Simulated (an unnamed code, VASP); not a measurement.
**SiO2: VASP beside the unnamed code**

```
Si O
1.0
     5.07972    0.00000    0.00000
    -2.53986    4.39916    0.00000
     0.00000    0.00000    5.55901
Si O
3 6
Direct
  0.50000 0.00000 0.00281
  0.50000 0.50000 0.33288
  0.00000 0.50000 0.66431
  0.43117 0.19492 0.19421
  0.18767 0.42462 0.46716
  0.80868 0.19927 0.83863
  0.56883 0.80508 0.19421
  0.81233 0.57538 0.46716
  0.19132 0.80073 0.83863
```

Change from the starting cell: mode 10 (373.6 1/cm) frozen in, largest displacement +0.225 Å.

Alike in both runs: task single point; functional PBEsol; k mesh 6 × 6 × 4; occupations gaussian, width 0.05 eV; no spin polarisation.

|  | VASP | unnamed code |
| --- | --- | --- |
| version | VASP 6.6.1 | unnamed code |
| potentials or method | VASP PAW PBE potentials, release 64 (Si, O) | scalar-relativistic, plane waves, PAW |
| plane-wave cutoff (eV) | 600 | 420 |
| valence electrons in the cell | 48 | 48 |

```csv
,VASP,unnamed code,unnamed code less VASP
gap on the k mesh at the Fermi level (eV),4.84,4.85,+0.013
least direct gap on the mesh (eV),5.00,5.01,+0.011
pressure (GPa),-0.4,-0.8,-0.33
"traceless stress, the component that is largest in VASP (GPa)",-3.12,-3.04,+0.081
rms of the force components (eV/Å),0.752,0.747,-0.0049
```

VASP's potentials were made for PBE, not for PBEsol. Atom by atom the forces differ by 0.007 eV/Å (rms over components). The functional is the same, so the differences come from potentials, cutoffs and numerics.

Cost of the runs:

|  | VASP | unnamed code |
| --- | --- | --- |
| wall time | not given | 12 s |
| run on | 1 core | 2 threads |
| processor | virtual AMD Turin | Arm Neoverse V1 |
| launch command | `mpirun -np 1 vasp_std > vasp.out` | `dft run input.yaml --threads 2 --pin off --max-ram 5120MiB --backend cpu --events-out ev --progress --plain --runs-dir out` |

Each time is that of a single run on a host shared with other jobs, which can slow it. A run may also have computed things that aren't shown. The unnamed code was a development build.
